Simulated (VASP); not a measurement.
Set up this calculation in VASP 6.6.1, as the native input.

| Item | Value |
| --- | --- |
| Task | relaxation of cell and atoms |
| Functional | PBE |
| Potentials or basis | VASP PAW PBE potentials, release 64 (Be, Br) |
| Cutoff | 600 eV |
| k mesh | 4 × 4 × 4 |
| Occupations | gaussian, width 0.1 eV |
| Spin | no spin polarisation |
| Dipole correction | no |
| Further INCAR settings | ALGO = Normal; EDIFF = 1e-07; IBRION = 2; EDIFFG = -0.04; NSW = 90; ISIF = 3 |

The structure of Be7Br lies in POSCAR:

```
Be7Br
1.0
    0.0000000000      3.7215540700      3.7215540700
    3.7215540700      0.0000000000      3.7215540700
    3.7215540700      3.7215540700      0.0000000000
Be Br
7 1
Direct
    0.5000000000      0.0000000000      0.0000000000
    0.0000000000      0.5000000000      0.5000000000
    0.0000000000      0.5000000000      0.0000000000
    0.5000000000      0.0000000000      0.5000000000
    0.0000000000      0.0000000000      0.5000000000
    0.5000000000      0.5000000000      0.0000000000
    0.5000000000      0.5000000000      0.5000000000
    0.0000000000      0.0000000000      0.0000000000
```

The cell was generated, and may not be a known phase.

These files were run (other wordings do the same):

INCAR

```
SYSTEM = Be7Br
ALGO = Normal
EDIFF = 1E-7
EDIFFG = -0.04
ENCUT = 600
GGA = PE
IBRION = 2
ISIF = 3
ISMEAR = 0
LASPH = .TRUE.
LCHARG = .FALSE.
LREAL = .FALSE.
LWAVE = .FALSE.
NELM = 100
NSW = 90
PREC = Accurate
SIGMA = 0.1
```

KPOINTS

```
k-points
0
G
  4 4 4
  0 0 0
```

Potentials or basis: VASP PAW PBE potentials, release 64 (Be, Br).

The run is started by

```bash
$ cat potpaw_PBE.64/Be/POTCAR potpaw_PBE.64/Br/POTCAR > POTCAR
$ mpirun -np 1 vasp_std > vasp.out
```

Results of the run:

The relaxed volume is 10.65 Å³/atom and the relaxed cell is a = 4.939 Å, b = 4.939 Å, c = 4.939 Å, α = 60.00°, β = 60.00°, γ = 60.00°. The space group after relaxing (to 0.1 Å) is Fm-3m (No. 225). The energy gained by relaxing is 100.4 meV/atom, the ionic steps are 3 and the pressure after relaxing is -0.5 GPa. The band gap on the k mesh is zero (an odd number of electrons rules out a gap without spin polarisation).

Caveat: the k points lie up to 0.39 Å⁻¹ apart in the final cell, too coarse for converged energies and pressures of a metal; the volume moved by over 15 % at a fixed basis, so the end points are rough.

It took 81 s on 1 thread of Intel(R) Xeon(R) Platinum 8259CL CPU @ 2.50GHz (Skylake/Cascade Lake), with other jobs on the host, peak memory 0.26 GiB.
